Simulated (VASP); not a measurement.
Wanted: the native input for a VASP 6.6.1 run.

```
Task                   : single point
Functional             : PBEsol
Potentials or basis    : VASP PAW PBE potentials, release 64 (Ir, O)
Cutoff                 : 600 eV
k mesh                 : 8 × 8 × 12
Occupations            : gaussian, width 0.1 eV
Spin                   : no spin polarisation
Dipole correction      : no
Further INCAR settings : ALGO = Normal; EDIFF = 1e-06; NBANDS = 30
```

The structure of IrO2 lies in POSCAR:

```
IrO2
1.0
    4.4715811736      0.0000000000      0.0000000000
    0.0000000000      4.4715811736      0.0000000000
    0.0000000000      0.0000000000      3.1535641301
Ir O
2 4
Direct
    0.0000000000      0.0000000000      0.0000000000
    0.5000000000      0.5000000000      0.5000000000
    0.3087824174      0.3087824174      0.0000000000
    0.1912175826      0.8087824174      0.5000000000
    0.6912175826      0.6912175826      0.0000000000
    0.8087824174      0.1912175826      0.5000000000
```

The input as run:

INCAR

```
  PREC = Accurate
  ENCUT = 600
  EDIFF = 1E-6
  ISMEAR = 0
  SIGMA = 0.1
  LREAL = False
  LASPH = True
  NELM = 120
  ALGO = Normal
  ISIF = 2
  LWAVE = False
  LCHARG = True
  GGA = PS
  LELF = True
  LVHAR = True
  NBANDS = 30
  GGA_COMPAT = False
```

KPOINTS

```
Automatic mesh
0
Gamma
  8 8 12
```

Potentials or basis: VASP PAW PBE potentials, release 64 (Ir, O).

Launch:

```console
$ cat potpaw_PBE.64/Ir/POTCAR potpaw_PBE.64/O/POTCAR > POTCAR
$ mpirun -np 1 vasp_std > vasp.out
```

It gave:

The pressure is 2.8 GPa and the largest force is 0.005 eV/Å. The band gap on the k mesh is zero (bands 21 and 22 overlap by 1.40 eV).

Caveat: the PAW data sets were made with another functional, which shifts forces and pressure a little; spin-orbit coupling is left out, which moves the levels of the heavy elements.

Wall time 6.6 min on 1 thread of Oxide Virtual Turin-like Processor, on a shared host, peak memory 0.29 GiB.
